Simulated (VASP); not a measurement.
# B3F2 (P-3m1) in VASP: further runs, part 2 of 2

VASP 6.6.1. The steps go on from the part before.

**3. Relaxation of cell and atoms, PBE**

This run uses another cell than the first one, of 10.99 Å³/atom.

INCAR

```
SYSTEM = B3F2
PREC = Accurate
ENCUT = 600
EDIFF = 1E-7
ISMEAR = 0
SIGMA = 0.1
LREAL = .False.
LASPH = .True.
NELM = 60
ALGO = Normal
ISIF = 3
LWAVE = .False.
LCHARG = .False.
GGA = PE
IBRION = 2
NSW = 100
EDIFFG = -0.01
```

KPOINTS

```
regular mesh
0
Gamma
  18 18 4
  0 0 0
```

POSCAR

```
B3F2
1.0
    2.6459977723      0.0000000000      0.0000000000
   -1.3229988862      2.2915012892      0.0000000000
    0.0000000000      0.0000000000      9.0597039479
B F
3 2
Direct
    0.0000000000      0.0000000000      0.0000000000
    0.3333333333      0.6666666667      0.4486340692
    0.6666666667      0.3333333333      0.5513659308
    0.3333333333      0.6666666667      0.3005178926
    0.6666666667      0.3333333333      0.6994821074
```

Potentials or basis: VASP PAW PBE potentials, release 64 (B, F).

Launch:

```
$ cat potpaw_PBE.64/B/POTCAR potpaw_PBE.64/F/POTCAR > POTCAR
$ mpirun -np 1 vasp_std > vasp.out
```

OUTCAR:

```text
SYSTEM = B3F2
   PREC = Accurate
   ENCUT = 600
   EDIFF = 1E-7
   ISMEAR = 0
   LREAL = .False.
   LASPH = .True.
   NELM = 60
   ISIF = 3
   GGA = PE
   IBRION = 2
   NSW = 100
   EDIFFG = -0.01

 ion  position               nearest neighbor table
   1  0.000  0.000  0.000-
   2  0.333  0.667  0.449-   4 1.34   3 1.79   3 1.79   3 1.79
   3  0.667  0.333  0.551-   5 1.34   2 1.79   2 1.79   2 1.79
   4  0.333  0.667  0.301-   2 1.34
   5  0.667  0.333  0.699-   3 1.34

  LATTYP: Found a hexagonal cell.
 ALAT       =     2.6459977723
 C/A-ratio  =     3.4239272772

  Lattice vectors:

 A1 = (   2.6459977723,   0.0000000000,   0.0000000000)
 A2 = (  -1.3229988862,   2.2915012892,   0.0000000000)
 A3 = (   0.0000000000,   0.0000000000,   9.0597039479)

Analysis of symmetry for initial positions (statically):
=====================================================================
 Subroutine PRICEL returns:
 Original cell was already a primitive cell.

 Routine SETGRP: Setting up the symmetry group for a
 hexagonal supercell.

 Subroutine GETGRP returns: Found 12 space group operations
 (whereof 12 operations were pure point group operations)
 out of a pool of 24 trial point group operations.

The static configuration has the point symmetry D_3d.

Analysis of symmetry for dynamics (positions and initial velocities):
=====================================================================
 Subroutine PRICEL returns:
 Original cell was already a primitive cell.

 Routine SETGRP: Setting up the symmetry group for a
 hexagonal supercell.

 Subroutine GETGRP returns: Found 12 space group operations
 (whereof 12 operations were pure point group operations)
 out of a pool of 24 trial point group operations.

The dynamic configuration has the point symmetry D_3d.

 Subroutine INISYM returns: Found 12 space group operations
 (whereof 12 operations are pure point group operations),
 and found     1 'primitive' translations

----------------------------------------------------------------------------------------

                                     Primitive cell

  volume of cell :      54.9318

  direct lattice vectors                    reciprocal lattice vectors
     2.645997772  0.000000000  0.000000000     0.377929268  0.218197564  0.000000000
    -1.322998886  2.291501289  0.000000000     0.000000000  0.436395129  0.000000000
     0.000000000  0.000000000  9.059703948     0.000000000  0.000000000  0.110378883

  length of vectors
     2.645997772  2.645997772  9.059703948     0.436395129  0.436395129  0.110378883

  position of ions in fractional coordinates (direct lattice)
     0.000000000  0.000000000  0.000000000
     0.333333333  0.666666667  0.448634069
     0.666666667  0.333333333  0.551365931
     0.333333333  0.666666667  0.300517893
     0.666666667  0.333333333  0.699482107

  ion indices of the primitive-cell ions
   primitive index   ion index
                 1           1
                 2           2
                 3           3
                 4           4
                 5           5

----------------------------------------------------------------------------------------
[... 76 lines left out ...]
   ISIF   =      3    stress and relaxation
   ISYM   =      2    0-nonsym 1-usesym 2-fastsym
   POTIM  = 0.5000    time-step for ionic-motion
   TEBEG  =    0.0;   TEEND  =   0.0 temperature during run
   PSTRESS=    0.0 pullay stress
   NELECT =      23.0000    total number of electrons
   NUPDOWN=      -1.0000    fix difference up-down
   EMIN   =  10.00;   EMAX   =-10.00  energy-range for DOS
   EFERMI =   0.00;   METHOD = LEGACY
   ISMEAR =     0;   SIGMA  =   0.10  broadening in eV -4-tet -1-fermi 0-gaus
   EFERMI_NEDOS =   21; number of points for ismear=-14 and -15
   IALGO  =     38    algorithm
   IMIX   =      4    mixing-type and parameters
     AMIX     =   0.40;   BMIX     =  1.00
     AMIX_MAG =   1.60;   BMIX_MAG =  1.00
  volume/ion in A,a.u.               =      10.99        74.14
  Fermi-wavevector in a.u.,A,eV,Ry     =   1.224737  2.314418 20.408484  1.499981
  Thomas-Fermi vector in A             =   2.359801
   LORBIT       =      0    0 simple, 1 ext, 2 COOP (PROOUT), +10 PAW based schemes
   GGA     = PE    functional components
   LHFCALC =     F    Hartree Fock is set to
   AEXX    =    0.0000 exact exchange contribution
   IVDW    =     0    specifies the selected vdW correction
   LEPSILON=     F    determine dielectric tensor
   LRPA    =     F    only Hartree local field effects (RPA)
 conjugate gradient relaxation of ions
 non-spin polarized calculation
 Gauss-broadening in eV      SIGMA  =   0.10
  energy-cutoff  :      600.00
  volume of cell :       54.93
 maximum number of plane-waves:      1850
 NGX is ok and might be reduce to    24

--------------------------------------- Ionic step        1  -------------------------------------------

 number of electron      23.0000000 magnetization

 Free energy of the ion-electron system (eV)
  ---------------------------------------------------
  ext. energy  EPLUGINS =         0.00000000
  ---------------------------------------------------
  free energy    TOTEN  =       -25.26262770 eV

  energy without entropy =      -25.25915256  energy(sigma->0) =      -25.26089013

------------------------ aborting loop because EDIFF is reached ----------------------------------------

  FORCE on cell =-STRESS in cart. coord.  units (eV):
  Direction    XX          YY          ZZ          XY          YZ          ZX
  --------------------------------------------------------------------------------------
  -------------------------------------------------------------------------------------
  Total       -0.9713343     -0.9713343      0.7622490      0.0000000     -0.0000000      0.0000000
  in kB      -28.3305956    -28.3305956     22.2322726      0.0000000     -0.0000000      0.0000000
  external PRESSURE =     -11.4763062 kB  Pullay stress =       0.0000000 kB
[... 98 lines left out ...]
  FREE ENERGIE OF THE ION-ELECTRON SYSTEM (eV)
  ---------------------------------------------------
  free  energy   TOTEN  =       -25.2930620337 eV

  energy  without entropy=      -25.2905142742  energy(sigma->0) =      -25.29178815

[... ionic steps 4 to 24 ...]

--------------------------------------- Ionic step       25  -------------------------------------------

 number of electron      23.0000000 magnetization

------------------------ aborting loop because EDIFF is reached ----------------------------------------
[... 73 lines left out ...]
--------------------------------------- Ionic step       27  -------------------------------------------

 number of electron      23.0000000 magnetization

 Free energy of the ion-electron system (eV)
  ---------------------------------------------------
  ext. energy  EPLUGINS =         0.00000000
  ---------------------------------------------------
  free energy    TOTEN  =       -25.32990446 eV

  energy without entropy =      -25.32274890  energy(sigma->0) =      -25.32632668

 E-fermi :   1.3119     XC(G=0):  -9.1282

 val. band max:        1.3083322646   @ k =  -0.0556   0.2778   0.2500
 cond. band min:       1.3691729134   @ k =   0.3333   0.1667   0.5000
 fundamental gap:      0.0608406488
 Fermi energy:         1.3119215234

 k-point     1 :       0.0000    0.0000    0.0000
  band No.  band energies     occupation
      1     -24.8783      2.00000
      2     -24.8399      2.00000
      3     -11.7407      2.00000
      4      -7.7727      2.00000
      5      -7.2743      2.00000
      6      -6.0534      2.00000
      7      -3.0789      2.00000
      8      -3.0789      2.00000
      9      -2.9698      2.00000
     10      -2.9698      2.00000
     11       0.2374      2.00000
     12       4.4977      0.00000
     13       6.5577      0.00000
     14       6.5577      0.00000
[... 401 lines left out ...]
      2     -24.0447      2.00000
      3      -8.3129      2.00000
      4      -7.1575      2.00000
      5      -6.6546      2.00000
      6      -6.3970      2.00000
      7      -4.2599      2.00000
      8      -4.2259      2.00000
      9      -3.6302      2.00000
     10      -2.5881      2.00000
     11      -2.1557      2.00000
     12       0.4189      2.00000
     13       1.9689      0.00000
     14       4.2406      0.00000
     15       5.9969      0.00000

 [... further k-points ...]

------------------------ aborting loop because EDIFF is reached ----------------------------------------

  FORCE on cell =-STRESS in cart. coord.  units (eV):
  Direction    XX          YY          ZZ          XY          YZ          ZX
  --------------------------------------------------------------------------------------
  -------------------------------------------------------------------------------------
  Total        0.0315132      0.0315132     -0.0312929     -0.0000000     -0.0000000     -0.0000000
  in kB        0.8642927      0.8642927     -0.8582517     -0.0000000     -0.0000000     -0.0000000
  external PRESSURE =       0.2901112 kB  Pullay stress =       0.0000000 kB
[... 20 lines left out ...]
  FREE ENERGIE OF THE ION-ELECTRON SYSTEM (eV)
  ---------------------------------------------------
  free  energy   TOTEN  =       -25.3299044650 eV

  energy  without entropy=      -25.3227489032  energy(sigma->0) =      -25.32632668

 reached required accuracy - stopping structural energy minimisation
```

OSZICAR:

```text
N       E                     dE             d eps       ncg     rms          rms(c)
DAV:   1     0.127056706585E+03    0.12706E+03   -0.13399E+04  4140   0.156E+03
DAV:   2    -0.208187844397E+02   -0.14788E+03   -0.14510E+03  5442   0.307E+02
DAV:   3    -0.271809421326E+02   -0.63622E+01   -0.63146E+01  4847   0.714E+01
DAV:   4    -0.272425520682E+02   -0.61610E-01   -0.61520E-01  5477   0.703E+00
[... 275 lines left out ...]
DAV:   1    -0.253299477345E+02   -0.74378E-04   -0.34584E-03  4140   0.591E-01    0.537E-02
DAV:   2    -0.253299114850E+02    0.36249E-04   -0.22104E-04  4315   0.142E-01    0.150E-02
DAV:   3    -0.253299060912E+02    0.53938E-05   -0.80769E-06  4434   0.313E-02    0.821E-03
DAV:   4    -0.253299044885E+02    0.16027E-05   -0.33752E-06  4434   0.182E-02    0.202E-03
DAV:   5    -0.253299044650E+02    0.23549E-07   -0.19228E-07  3444   0.422E-03
  27 F= -.25329904E+02 E0= -.25326327E+02  d E =-.311351E-04
```

Run time: 14 min. Hardware: 1 thread of Intel Xeon 6975P-C (Granite Rapids), shared host; peak memory 0.27 GiB.

What came out:

```yaml
Free_energy: -25.3299 eV
Relaxed_volume: 11.68 Å³/atom
Relaxed_cell: a = 2.557 Å, b = 2.557 Å, c = 10.317 Å, α = 90.00°, β = 90.00°, γ = 120.00°
Space_group_after_relaxing_to_0.1_Å: P-3m1 (No. 164)
Energy_gained_by_relaxing: 13.5 meV/atom
Ionic_steps: 27
Pressure_after_relaxing: 0.0 GPa
Largest_force_after_relaxing: 0.009 eV/Å
Band_gap_on_the_k_mesh: zero (an odd number of electrons rules out a gap without spin polarisation)
```

Forces in eV/Å, atoms in the order of the input:
```
B    0.000  0.000  0.000
B    0.000  0.000 -0.009
B    0.000  0.000  0.009
F    0.000  0.000  0.002
F    0.000  0.000 -0.002
```

The path:
```csv
step,energy change (eV),largest force (eV/Å),pressure (GPa),volume (Å³)
1,0.0000,0.1719,-1.15,54.93
2,-0.0212,0.1213,-1.19,54.30
3,-0.0304,0.2261,-1.16,53.63
4,-0.0364,0.0702,1.18,52.57
5,-0.0371,0.0502,0.59,52.83
6,-0.0390,0.1856,0.30,52.93
7,-0.0396,0.3070,0.06,53.03
8,-0.0400,0.3015,0.06,53.05
9,-0.0411,0.2863,0.09,53.09
10,-0.0430,0.2544,0.17,53.19
11,-0.0461,0.1894,0.32,53.37
12,-0.0496,0.2065,0.65,53.73
13,-0.0499,0.3411,0.82,53.90
14,-0.0516,0.2676,0.71,54.11
15,-0.0542,0.1760,0.47,54.73
16,-0.0563,0.1064,0.67,54.93
17,-0.0600,0.1529,1.32,55.55
18,-0.0603,0.2287,1.64,55.85
19,-0.0616,0.1879,1.52,56.08
20,-0.0637,0.1259,1.18,56.79
21,-0.0639,0.2150,1.06,57.07
22,-0.0650,0.1702,0.87,57.29
23,-0.0669,0.0344,0.32,57.97
24,-0.0671,0.0258,0.08,58.27
25,-0.0672,0.0126,0.06,58.30
26,-0.0672,0.0268,-0.01,58.39
27,-0.0673,0.0089,0.03,58.42
```

Final structure:
```yaml
crystal:
  lattice:
    - [2.55695, 0.00000, 0.00000]
    - [-1.27847, 2.21438, 0.00000]
    - [0.00000, 0.00000, 10.31734]
  atoms:
    - { symbol: B, position: [0.00000, 0.00000, 0.00000] }
    - { symbol: B, position: [0.33333, 0.66667, 0.45232] }
    - { symbol: B, position: [0.66667, 0.33333, 0.54768] }
    - { symbol: F, position: [0.33333, 0.66667, 0.32311] }
    - { symbol: F, position: [0.66667, 0.33333, 0.67689] }
```

Caveat: this functional lacks dispersion, which binds layers or chains, so the pressure and a relaxed spacing across them are unreliable; an odd number of electrons without spin polarisation forces a metal; a magnetic or distorted state may lie lower.

**4. Relaxation of cell and atoms, PBE**

INCAR

```
SYSTEM = B3F2
ALGO     = Normal         ! electronic algorithm
EDIFF    = 1E-6           ! SCF threshold, eV
EDIFFG   = -0.01          ! ionic threshold
ENCUT    = 600            ! plane-wave cutoff, eV
GGA      = PE             ! functional
IBRION   = 2              ! ionic algorithm
ISIF     = 3              ! what is computed and relaxed
ISMEAR   = 0              ! smearing method
LASPH    = .True.         ! aspherical terms in the spheres
LCHARG   = .False.        ! write CHGCAR
LREAL    = .False.        ! projectors in reciprocal space
LWAVE    = .False.        ! write WAVECAR
NELM     = 80             ! most SCF steps
NSW      = 100            ! ionic steps
PREC     = Accurate       ! precision mode
SIGMA    = 0.1            ! smearing width, eV
```

KPOINTS

```
k-points
0
Gamma
  18 18 4
  0 0 0
```

POSCAR

```
B3F2
1.0
    2.5594598943      0.0000000000      0.0000000000
   -1.2797299472      2.2165572884      0.0000000000
    0.0000000000      0.0000000000     11.0008659773
B F
3 2
Direct
    0.0000000000      0.0000000000      0.0000000000
    0.3333333333      0.6666666667      0.4550240145
    0.6666666667      0.3333333333      0.5449759855
    0.3333333333      0.6666666667      0.3345945796
    0.6666666667      0.3333333333      0.6654054204
```

Launch:

```
$ cat potpaw_PBE.64/B/POTCAR potpaw_PBE.64/F/POTCAR > POTCAR
$ mpirun -np 1 vasp_std > vasp.out
```

Wall time 16 min (1 thread of Intel Xeon 6975P-C (Granite Rapids), shared host); peak memory 0.27 GiB.

The run converged. Its results:

* Free energy: -25.3492 eV
* Relaxed volume: 11.68 Å³/atom
* Relaxed cell: a = 2.557 Å, b = 2.557 Å, c = 10.313 Å, α = 90.00°, β = 90.00°, γ = 120.00°
* Space group after relaxing (to 0.1 Å): P-3m1 (No. 164)
* Energy gained by relaxing: 1.6 meV/atom
* Ionic steps: 34
* Pressure after relaxing: 0.0 GPa
* Band gap on the k mesh: zero (an odd number of electrons rules out a gap without spin polarisation)

Forces in eV/Å, atoms in the order of the input:
```
B    0.000  0.000  0.000
B    0.000  0.000  0.002
B    0.000  0.000 -0.002
F    0.000  0.000  0.003
F    0.000  0.000 -0.003
```

The path:
```tsv
step	energy change (eV)	largest force (eV/Å)	pressure (GPa)	volume (Å³)
1	0.0000	0.2984	0.33	62.41
2	0.0341	1.3468	-2.27	62.64
3	-0.0017	0.0170	-0.17	62.45
4	-0.0017	0.0216	-0.18	62.45
5	-0.0018	0.0243	-0.12	62.35
6	-0.0021	0.0328	0.06	62.04
7	-0.0017	0.0621	0.45	61.43
8	-0.0021	0.0376	0.15	61.91
9	-0.0022	0.0342	0.12	61.87
10	-0.0023	0.0296	0.07	61.76
11	-0.0022	0.1166	-0.01	61.53
12	-0.0024	0.0522	0.06	61.69
13	-0.0025	0.0298	0.00	61.66
14	-0.0027	0.0598	-0.15	61.55
15	-0.0027	0.0885	-0.22	61.51
16	-0.0027	0.0886	-0.22	61.50
17	-0.0028	0.0892	-0.22	61.46
18	-0.0030	0.0900	-0.22	61.38
19	-0.0035	0.0909	-0.23	61.22
20	-0.0043	0.0920	-0.24	60.89
21	-0.0058	0.0852	-0.24	60.25
22	-0.0078	0.0364	-0.09	58.96
23	-0.0040	0.2175	0.83	56.36
24	-0.0079	0.1036	0.35	58.40
25	-0.0081	0.0465	0.07	58.09
26	-0.0081	0.0187	0.13	58.17
27	-0.0081	0.0183	0.15	58.17
28	-0.0080	0.0617	0.24	58.29
29	-0.0081	0.0279	0.16	58.19
30	-0.0081	0.0232	0.14	58.18
31	-0.0081	0.0186	0.11	58.24
32	-0.0081	0.0169	0.01	58.40
33	-0.0081	0.0118	-0.02	58.42
34	-0.0081	0.0029	-0.01	58.41
```

Final structure:
```cif
data_structure
_symmetry_space_group_name_H-M 'P 1'
_symmetry_Int_Tables_number 1
_cell_length_a 2.5573
_cell_length_b 2.5573
_cell_length_c 10.3133
_cell_angle_alpha 90.000
_cell_angle_beta 90.000
_cell_angle_gamma 120.000
_cell_volume 58.41
loop_
_atom_site_label
_atom_site_type_symbol
_atom_site_fract_x
_atom_site_fract_y
_atom_site_fract_z
_atom_site_occupancy
B1 B 0.00000 0.00000 0.00000 1
B2 B 0.33333 0.66667 0.45228 1
B3 B 0.66667 0.33333 0.54772 1
F1 F 0.33333 0.66667 0.32302 1
F2 F 0.66667 0.33333 0.67698 1
```

Levels at points of the mesh, in eV from the Fermi level:
| k point | band 9 | band 10 | band 11 | band 12 | band 13 | band 14 |
| --- | --- | --- | --- | --- | --- | --- |
| (0.00, 0.00, 0.00) | -4.29 | -4.29 | -1.07 | 3.18 | 5.25 | 5.25 |
| (0.50, 0.00, 0.00) | -4.88 | -4.58 | -2.47 | -2.43 | 1.84 | 3.01 |
| (0.00, 0.00, 0.50) | -4.29 | -4.29 | -1.02 | 3.01 | 5.25 | 5.25 |
| (0.50, 0.00, 0.50) | -4.88 | -4.58 | -2.47 | -2.43 | 1.84 | 3.01 |

Caveat: this functional lacks dispersion, which binds layers or chains, so the pressure and a relaxed spacing across them are unreliable; an odd number of electrons without spin polarisation forces a metal; a magnetic or distorted state may lie lower.

**5. The runs side by side**

```tsv
task	cell	cutoff (eV)	gap on the mesh (eV)	pressure (GPa)	relaxed volume (Å³/atom)	largest force (eV/Å)
single point	a = 2.559, b = 2.559, c = 11.001 Å, angles 90.0, 90.0, 120.0°, 5 atoms, atomic positions A	520	none	0.4	-	0.30
relaxation of cell and atoms	relaxed from a = 2.646, b = 2.646, c = 9.060 Å, angles 90.0, 90.0, 120.0°, 5 atoms, atomic positions B	600	none	0.0	11.68	0.01
relaxation of cell and atoms	relaxed from a = 2.559, b = 2.559, c = 11.001 Å, angles 90.0, 90.0, 120.0°, 5 atoms, atomic positions A	600	none	0.0	11.68	-
```

Alike in all rows: level PBE; potentials or basis VASP PAW PBE potentials, release 64 (B, F); no spin polarisation; k mesh 18 × 18 × 4; smearing gaussian 0.1 eV.

Caveats: this functional lacks dispersion, which binds layers or chains, so the pressure and a relaxed spacing across them are unreliable; an odd number of electrons without spin polarisation forces a metal; a magnetic or distorted state may lie lower.

Absolute energies hang on the potentials; compare differences alone.

The gap in the log of VASP goes by the Fermi energy; the results here count the filled bands.